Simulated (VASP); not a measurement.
## MgSc3Ru2: single point with LDA

MgSc3Ru2:

```
Mg Sc Ru
1.0
     3.24109    0.00000    0.00000
     0.00000    3.24109    0.00000
     0.00000    0.00000   10.83435
Mg Sc Ru
1 3 2
Direct
  0.50000 0.50000 0.50000
  0.00000 0.00000 0.00000
  0.00000 0.00000 0.71455
  0.00000 0.00000 0.28545
  0.50000 0.50000 0.84736
  0.50000 0.50000 0.15264
```

```json
{
 "Program": "VASP 6.6.1",
 "Task": "single point",
 "Functional": "LDA",
 "Potentials or basis": "VASP PAW LDA potentials, release 64 (Mg, Sc_sv, Ru_pv)",
 "Cutoff": "600 eV",
 "k mesh": "7 × 7 × 2",
 "Occupations": "fermi-dirac, width 0.15 eV",
 "Spin": "no spin polarisation"
}
```

```json
{"Pressure": "-6.2 GPa", "Largest force": "0.333 eV/Å", "Band gap on the k mesh": "zero (an odd number of electrons rules out a gap without spin polarisation)"}
```

Forces in eV/Å, atoms in the order of the input:
```
Mg   0.000  0.000  0.000
Sc   0.000  0.000  0.000
Sc   0.000  0.000  0.333
Sc   0.000  0.000 -0.333
Ru   0.000  0.000 -0.020
Ru   0.000  0.000  0.020
```

Levels at points of the mesh, in eV from the Fermi level:
| k point | band 28 | band 29 | band 30 | band 31 | band 32 | band 33 | band 34 | band 35 | band 36 | band 37 |
| --- | --- | --- | --- | --- | --- | --- | --- | --- | --- | --- |
| (0.00, 0.00, 0.00) | -0.80 | -0.67 | -0.67 | -0.60 | -0.38 | 0.62 | 1.08 | 1.45 | 2.25 | 2.25 |
| (0.00, 0.00, 0.50) | -0.79 | -0.67 | -0.67 | -0.60 | -0.38 | 0.66 | 1.38 | 1.42 | 2.19 | 2.19 |

Run time: 2.3 min on 1 thread of Intel(R) Xeon(R) Processor (Emerald Rapids) (shared host), peak memory 0.27 GiB.

Caveat: the cell stands under tension.
